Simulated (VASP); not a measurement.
# TiAl14N16 (a cell with a defect) in VASP: further runs

Aim: see how the results for TiAl14N16 (a cell with a defect) move with the level of theory and the settings. Levels: PBE, LDA. Tasks: single point.

All numbers are computed with VASP 6.6.1; they aren't measurements. Logs are shortened: lines on timing, memory, paths and dates and some standing lists are left out, and cuts for length are marked.

**1. The cell of the first run**

The cell holds a defect, 31 atoms: a = 6.260 Å, b = 6.260 Å, c = 10.035 Å, α = 90.00°, β = 90.00°, γ = 120.00°.

**2. Single point, PBE**

INCAR reads:

```
SYSTEM = TiAl14N16
  PREC = Accurate
  ENCUT = 520
  EDIFF = 1E-6
  ISMEAR = -1
  SIGMA = 0.01
  LREAL = Auto
  LASPH = .TRUE.
  NELM = 120
  ALGO = Normal
  ISIF = 2
  LWAVE = .FALSE.
  LCHARG = .FALSE.
  GGA = PE
  NBANDS = 88
  NELECT = 136.0
  GGA_COMPAT = .FALSE.
```

KPOINTS reads:

```
Automatic mesh
0
Gamma
  1 1 1
  0.25 0.25 0.25
```

POSCAR reads:

```
TiAl14N16
1.0
    6.2595139100      0.0000000600      0.0000000000
   -3.1297570100      5.4208980300      0.0000000000
    0.0000000000      0.0000000000     10.0348065900
Ti N Al
1 16 14
Direct
    0.3300820865      0.1685882994      0.2562980140
    0.3368345439      0.1611417472      0.4342789232
    0.1625229501      0.3366860952      0.1833619795
    0.3343951190      0.1645136977      0.9427611698
    0.1677866344      0.3310019816      0.7166765932
    0.3397914894      0.6835657043      0.4394482306
    0.1630813438      0.8238847079      0.1879698411
    0.3346566182      0.6746181093      0.9405478736
    0.1667871541      0.8325849269      0.6904893421
    0.8151978828      0.1589786316      0.4393597386
    0.6745146223      0.3351466767      0.1879564876
    0.8240467921      0.1639054905      0.9404682507
    0.6669126032      0.3326295662      0.6903267081
    0.8306865878      0.6677806758      0.4401507852
    0.6682234798      0.8304341707      0.1889116629
    0.8313041213      0.6673811110      0.9398692357
    0.6674161004      0.8314327137      0.6921457766
    0.3309076258      0.1683449818      0.7471467370
    0.1645788028      0.3342049565      0.9874489270
    0.3324937265      0.6641397717      0.2602904178
    0.1681296012      0.8275315206      0.4981859845
    0.3306919471      0.6610698007      0.7448905899
    0.1670608256      0.8326398993      0.9996266405
    0.8348734034      0.1662875680      0.2602541441
    0.6709744045      0.3304280859      0.4981337662
    0.8378163373      0.1682427791      0.7448759409
    0.6661198637      0.3316454119      0.9996243485
    0.8324691929      0.6660080913      0.2530615789
    0.6613124729      0.8375732093      0.4976113845
    0.8321507088      0.6671300456      0.7478523809
    0.6646100811      0.8340529438      1.0008725041
```

Potentials or basis: VASP PAW PBE potentials, release 64 (Ti_sv, N, Al).

Started as:

```
> cat potpaw_PBE.64/Ti_sv/POTCAR potpaw_PBE.64/N/POTCAR potpaw_PBE.64/Al/POTCAR > POTCAR
> mpirun -np 1 vasp_std > vasp.out
```

OUTCAR:

```text
SYSTEM = TiAl14N16
   PREC = Accurate
   ENCUT = 520
   EDIFF = 1E-6
   ISMEAR = -1
   LREAL = Auto
   LASPH = .TRUE.
   NELM = 120
   ISIF = 2
   GGA = PE
   NELECT = 136.0

 ion  position               nearest neighbor table
   1  0.330  0.169  0.256-   2 1.79   3 1.96  11 1.99   7 1.99  25 3.05  21 3.05  24 3.09  20 3.09
                            28 3.13  28 3.13
   2  0.337  0.161  0.434-   1 1.79  21 1.92  25 1.92
   3  0.163  0.337  0.183-  20 1.94  24 1.94   1 1.96  19 1.97
   4  0.334  0.165  0.943-  27 1.89  23 1.89  19 1.89  18 1.96
   5  0.168  0.331  0.717-  18 1.79  26 1.81  22 1.81
   6  0.340  0.684  0.439-  20 1.80  21 1.81  29 1.84
   7  0.163  0.824  0.188-  23 1.89  28 1.91  20 1.93   1 1.99
   8  0.335  0.675  0.941-  23 1.86  31 1.89  19 1.90  22 1.96
   9  0.167  0.833  0.690-  22 1.90  30 1.90  18 1.91  21 1.93
  10  0.815  0.159  0.439-  24 1.80  25 1.81  29 1.84
  11  0.675  0.335  0.188-  27 1.89  28 1.91  24 1.93   1 1.99
  12  0.824  0.164  0.940-  27 1.86  31 1.89  19 1.91  26 1.96
  13  0.667  0.333  0.690-  26 1.90  30 1.90  18 1.91  25 1.93
  14  0.831  0.668  0.440-  28 1.88  25 1.92  21 1.92  29 1.93
  15  0.668  0.830  0.189-  31 1.89  28 1.89  20 1.96  24 1.96
  16  0.831  0.667  0.940-  31 1.91  27 1.92  23 1.92  30 1.93
[... 15 lines left out ...]
  25  0.671  0.330  0.498-  10 1.81  14 1.92   2 1.92  13 1.93  24 2.98   1 3.05  26 3.05  29 3.06
                            28 3.06  30 3.10  18 3.11  21 3.11  21 3.15  29 3.21
  26  0.838  0.168  0.745-   5 1.81  13 1.90  17 1.90  12 1.96  19 3.01  25 3.05  29 3.06  22 3.09
                            18 3.09  30 3.12  27 3.14  30 3.14  31 3.14  18 3.17  22 3.17
  27  0.666  0.332  1.000-  12 1.86   4 1.89  11 1.89  16 1.92  31 3.11  30 3.11  19 3.11  18 3.12
                            28 3.12  23 3.12  23 3.14  26 3.14  31 3.15  19 3.15  24 3.18
  28  0.832  0.666  0.253-  14 1.88  15 1.89   7 1.91  11 1.91  25 3.06  21 3.06  29 3.08  31 3.12
                            27 3.12  23 3.12  20 3.12  24 3.12   1 3.13   1 3.13  24 3.14  20 3.14
  29  0.661  0.838  0.498-  10 1.84   6 1.84  14 1.93  17 1.95  24 2.98  20 2.98  25 3.06  21 3.06
                            22 3.06  26 3.06  28 3.08  30 3.12  21 3.20  25 3.21
  30  0.832  0.667  0.748-  17 1.87  13 1.90   9 1.90  16 1.93  21 3.10  25 3.10  23 3.11  27 3.11
                            29 3.12  26 3.12  31 3.12  22 3.12  18 3.13  18 3.13  22 3.14  26 3.14
  31  0.665  0.834  0.001-  15 1.89  12 1.89   8 1.89  16 1.91  27 3.11  23 3.11  28 3.12  30 3.12
                            19 3.13  19 3.13  22 3.14  26 3.14  23 3.15  27 3.15  20 3.17  24 3.17

  LATTYP: Found a hexagonal cell.
 ALAT       =     6.2595139100
 C/A-ratio  =     1.6031287308

  Lattice vectors:

 A1 = (   6.2595139100,   0.0000000600,   0.0000000000)
 A2 = (  -3.1297570100,   5.4208980300,   0.0000000000)
 A3 = (   0.0000000000,   0.0000000000,  10.0348065900)

Analysis of symmetry for initial positions (statically):
=====================================================================
 Subroutine PRICEL returns:
 Original cell was already a primitive cell.

 Routine SETGRP: Setting up the symmetry group for a
 hexagonal supercell.

 Subroutine GETGRP returns: Found  1 space group operations
 (whereof  1 operations were pure point group operations)
 out of a pool of 24 trial point group operations.

The static configuration has the point symmetry C_1 .

Analysis of symmetry for dynamics (positions and initial velocities):
=====================================================================
 Subroutine PRICEL returns:
 Original cell was already a primitive cell.

 Routine SETGRP: Setting up the symmetry group for a
 hexagonal supercell.

 Subroutine GETGRP returns: Found  1 space group operations
 (whereof  1 operations were pure point group operations)
 out of a pool of 24 trial point group operations.

The dynamic configuration has the point symmetry C_1 .

 Subroutine INISYM returns: Found  1 space group operations
 (whereof  1 operations are pure point group operations),
 and found     1 'primitive' translations

----------------------------------------------------------------------------------------

                                     Primitive cell

  volume of cell :     340.5029

  direct lattice vectors                    reciprocal lattice vectors
     6.259513910  0.000000060  0.000000000     0.159756813  0.092235641  0.000000000
    -3.129757010  5.420898030  0.000000000    -0.000000002  0.184471279  0.000000000
     0.000000000  0.000000000 10.034806590     0.000000000  0.000000000  0.099653141

  length of vectors
     6.259513910  6.259513910 10.034806590     0.184471279  0.184471279  0.099653141

  position of ions in fractional coordinates (direct lattice)
     0.330082086  0.168588299  0.256298014
[... 76 lines left out ...]
     0.159756813  0.092235641  0.000000000     1.000000000  0.000000000  0.000000000
    -0.000000002  0.184471279  0.000000000     0.000000000  1.000000000  0.000000000
     0.000000000  0.000000000  0.099653141     0.000000000  0.000000000  1.000000000

  Length of vectors
     0.184471279  0.184471279  0.099653141

  Shift w.r.t. Gamma in fractional coordinates (k-lattice)
     0.250000000  0.250000000  0.250000000

 Subroutine IBZKPT returns following result:
 ===========================================

 Found      6 irreducible k-points:

 Following reciprocal coordinates:
            Coordinates               Weight
  0.250000  0.250000  0.250000      2.000000
 -0.250000  0.500000  0.250000      2.000000
  0.500000  0.250000  0.250000      2.000000
 -0.250000 -0.250000  0.250000      2.000000
  0.250000  0.500000  0.250000      2.000000
  0.500000 -0.250000  0.250000      2.000000
   k-points           NKPTS =      6   k-points in BZ     NKDIM =      6   number of bands    NBANDS=     88
   number of dos      NEDOS =    301   number of ions     NIONS =     31
   total plane-waves  NPLWV = 184320
   dimension x,y,z NGX =    48 NGY =   48 NGZ =   80
   dimension x,y,z NGXF=    96 NGYF=   96 NGZF=  160
   ions per type =               1  16  14
   NGX,Y,Z   is equivalent  to a cutoff of  12.75, 12.75, 13.25 a.u.
   NGXF,Y,Z  is equivalent  to a cutoff of  25.50, 25.50, 26.51 a.u.
 SYSTEM =  TiAl14N16
   PREC   = accura    normal or accurate (medium, high low for compatibility)
   ISTART =      0    job   : 0-new  1-cont  2-samecut
   ICHARG =      2    charge: 1-file 2-atom 10-const
   ISPIN  =      1    spin polarized calculation?
   LNONCOLLINEAR =      F non collinear calculations
   LSORBIT =      F    spin-orbit coupling
   LASPH  =      T    aspherical Exc in radial PAW
   ENCUT  =  520.0 eV  38.22 Ry    6.18 a.u.  11.64 11.64 18.66*2*pi/ulx,y,z
   NELM   =    120;   NELMIN=  2; NELMDL= -5     # of ELM steps
   EDIFF  = 0.1E-05   stopping-criterion for ELM
   LREAL  =      T    real-space projection
   EDIFFG = 0.1E-04   stopping-criterion for IOM
   NSW    =      0    number of steps for IOM
   IBRION =     -1    ionic relax: 0-MD 1-quasi-New 2-CG
   NFREE  =      0    steps in history (QN), initial steepest desc. (CG)
   ISIF   =      2    stress and relaxation
   ISYM   =      2    0-nonsym 1-usesym 2-fastsym
   POTIM  = 0.5000    time-step for ionic-motion
   TEBEG  =    0.0;   TEEND  =   0.0 temperature during run
   PSTRESS=    0.0 pullay stress
   NELECT =     136.0000    total number of electrons
   NUPDOWN=      -1.0000    fix difference up-down
   EMIN   =  10.00;   EMAX   =-10.00  energy-range for DOS
   EFERMI =   0.00;   METHOD = LEGACY
   ISMEAR =    -1;   SIGMA  =   0.01  broadening in eV -4-tet -1-fermi 0-gaus
   EFERMI_NEDOS =   21; number of points for ismear=-14 and -15
   IALGO  =     38    algorithm
   IMIX   =      4    mixing-type and parameters
     AMIX     =   0.40;   BMIX     =  1.00
     AMIX_MAG =   1.60;   BMIX_MAG =  1.00
  volume/ion in A,a.u.               =      10.98        74.12
  Fermi-wavevector in a.u.,A,eV,Ry     =   1.205630  2.278311 19.776675  1.453545
  Thomas-Fermi vector in A             =   2.341321
   LORBIT       =      0    0 simple, 1 ext, 2 COOP (PROOUT), +10 PAW based schemes
   GGA     = PE    functional components
   LHFCALC =     F    Hartree Fock is set to
   AEXX    =    0.0000 exact exchange contribution
   IVDW    =     0    specifies the selected vdW correction
   LEPSILON=     F    determine dielectric tensor
   LRPA    =     F    only Hartree local field effects (RPA)
 non-spin polarized calculation
  energy-cutoff  :      520.00
  volume of cell :      340.50
 maximum number of plane-waves:      9148
 NGX is ok and might be reduce to    48
   NGX = 23   NGY = 23   NGZ = 37

 number of electron     135.9999993 magnetization

 Free energy of the ion-electron system (eV)
  ---------------------------------------------------
  ext. energy  EPLUGINS =         0.00000000
  ---------------------------------------------------
  free energy    TOTEN  =      -220.12624425 eV

  energy without entropy =     -220.12624425  energy(sigma->0) =     -220.12624425

 E-fermi :   7.3184     XC(G=0): -10.7940

 val. band max:        6.9819105966   @ k =   0.5000  -0.2500   0.2500
 cond. band min:       8.7608271225   @ k =   0.5000   0.2500   0.2500
 fundamental gap:      1.7789165259
 Fermi energy:         7.3184189060

 k-point     1 :       0.2500    0.2500    0.2500
  band No.  band energies     occupation
      1     -50.2301      2.00000
      2     -26.6747      2.00000
      3     -26.5295      2.00000
      4     -26.4793      2.00000
      5      -9.2075      2.00000
      6      -8.6731      2.00000
[... 487 lines left out ...]
     79      12.0408      0.00000
     80      12.1687      0.00000
 [bands above 80 left out]

------------------------ aborting loop because EDIFF is reached ----------------------------------------

  FORCE on cell =-STRESS in cart. coord.  units (eV):
  Direction    XX          YY          ZZ          XY          YZ          ZX
  --------------------------------------------------------------------------------------
  -------------------------------------------------------------------------------------
  Total       23.8977427     22.0181837     24.8566583     -1.6713333     -0.3237739      0.5213300
  in kB      112.4466725    103.6027341    116.9586829     -7.8641680     -1.5234617      2.4530275
  external PRESSURE =     111.0026965 kB  Pullay stress =       0.0000000 kB

 VOLUME and BASIS-vectors are now :
 -----------------------------------------------------------------------------
  energy-cutoff  :      520.00
  volume of cell :      340.50
      direct lattice vectors                 reciprocal lattice vectors
     6.259513910  0.000000060  0.000000000     0.159756813  0.092235641  0.000000000
    -3.129757010  5.420898030  0.000000000    -0.000000002  0.184471279  0.000000000
     0.000000000  0.000000000 10.034806590     0.000000000  0.000000000  0.099653141

 POSITION                                       TOTAL-FORCE (eV/Angst)
 -----------------------------------------------------------------------------------
      1.53851      0.91390      2.57190         0.303108     -0.192623     -0.054099
      1.60409      0.87353      4.35791         0.191630     -0.078752      0.096513
     -0.03643      1.82514      1.84000        -0.248844      0.123586     -0.126370
      1.57826      0.89181      9.46043         0.209528     -0.128093      0.040563
      0.01431      1.79433      7.19171        -0.243182      0.155110     -0.009651
     -0.01247      3.70554      4.40978         0.127371     -0.102929     -0.045914
[... 23 lines left out ...]
      3.12090      3.61644      7.50455         0.158273     -0.096857      0.007816
      1.54975      4.52132      0.00876        -0.095598      0.052947      0.019425
 -----------------------------------------------------------------------------------
    total drift:                               -0.009950     -0.002103      0.002610

  FREE ENERGIE OF THE ION-ELECTRON SYSTEM (eV)
  ---------------------------------------------------
  free  energy   TOTEN  =      -220.1262442529 eV

  energy  without entropy=     -220.1262442529  energy(sigma->0) =     -220.12624425
```

It took 13 min on 1 thread of AMD EPYC 7R13, shared host; peak memory 0.49 GiB.

What came out:

* Free energy: -220.1262 eV
* Largest force: 0.363 eV/Å

Forces on the atoms (eV/Å):
```
Ti   0.303 -0.193 -0.054
N    0.192 -0.079  0.097
N   -0.249  0.124 -0.126
N    0.210 -0.128  0.041
N   -0.243  0.155 -0.010
N    0.127 -0.103 -0.046
N   -0.310  0.131  0.039
N    0.196 -0.117 -0.009
N   -0.179  0.078  0.066
N    0.147 -0.057 -0.038
N   -0.253  0.231  0.043
N    0.200 -0.095  0.005
N   -0.187  0.091  0.088
N    0.128 -0.070  0.020
N   -0.131  0.082 -0.014
N    0.162 -0.091 -0.031
N   -0.194  0.120 -0.131
Al   0.171 -0.093  0.010
Al  -0.111  0.063  0.080
Al   0.149 -0.143 -0.004
Al  -0.100  0.105  0.009
Al   0.104 -0.080 -0.014
Al  -0.153  0.076 -0.035
Al   0.194 -0.059 -0.010
Al  -0.147  0.029 -0.001
Al   0.123 -0.058 -0.017
Al  -0.138  0.093 -0.037
Al   0.015 -0.015  0.038
Al  -0.087  0.044  0.015
Al   0.158 -0.097  0.008
Al  -0.096  0.053  0.019
```

Levels at points of the mesh, in eV from the Fermi level:
| k point | band 66 | band 67 | band 68 | band 69 | band 70 | band 71 |
| --- | --- | --- | --- | --- | --- | --- |
| (0.25, 0.25, 0.25) | -1.37 | -0.90 | -0.59 | 1.46 | 1.77 | 2.06 |

Caveat: the k points lie up to 0.58 Å⁻¹ apart; the cell carries a net charge on a neutralising background, which shifts energy and pressure; the cell is charged against a uniform background, so pressure and absolute levels hang on convention.

(Part 1 of 3 ends here.)
